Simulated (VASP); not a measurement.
H23C4N5O8, 40 atoms in the cell. The cell holds a disordered packing, 40 atoms: a = 7.646 Å, b = 7.646 Å, c = 7.646 Å, α = 90.00°, β = 90.00°, γ = 90.00°. 

```yaml
Program: VASP 6.6.1
Task: single point
Functional: PBE
Dispersion: D3(BJ)
Potentials_or_basis: VASP PAW PBE potentials, release 64 (O, C, H, N)
Cutoff: 520 eV
k_mesh: 1 × 1 × 1
Occupations: fermi-dirac, width 0.05 eV
Spin: no spin polarisation
Dipole_correction: no
Charge: -9
Further_INCAR_settings: LREAL = Auto; ALGO = Normal; EDIFF = 1e-06; NBANDS = 82; NELECT = 121.0
```

Potentials or basis: VASP PAW PBE potentials, release 64 (O, C, H, N).

Command:

```console
$ cat potpaw_PBE.64/O/POTCAR potpaw_PBE.64/C/POTCAR potpaw_PBE.64/H/POTCAR potpaw_PBE.64/N/POTCAR > POTCAR
$ mpirun -np 1 vasp_gam > vasp.out
```

Hardware: 1 thread of Intel Xeon 8481C (shared host).

Question: Estimate the wall time of this run.

Answer: Run time: 120 s on 1 thread of Intel Xeon 8481C, with other jobs on the host, peak memory 0.49 GiB. Counts: scf iterations 19, k points 1.
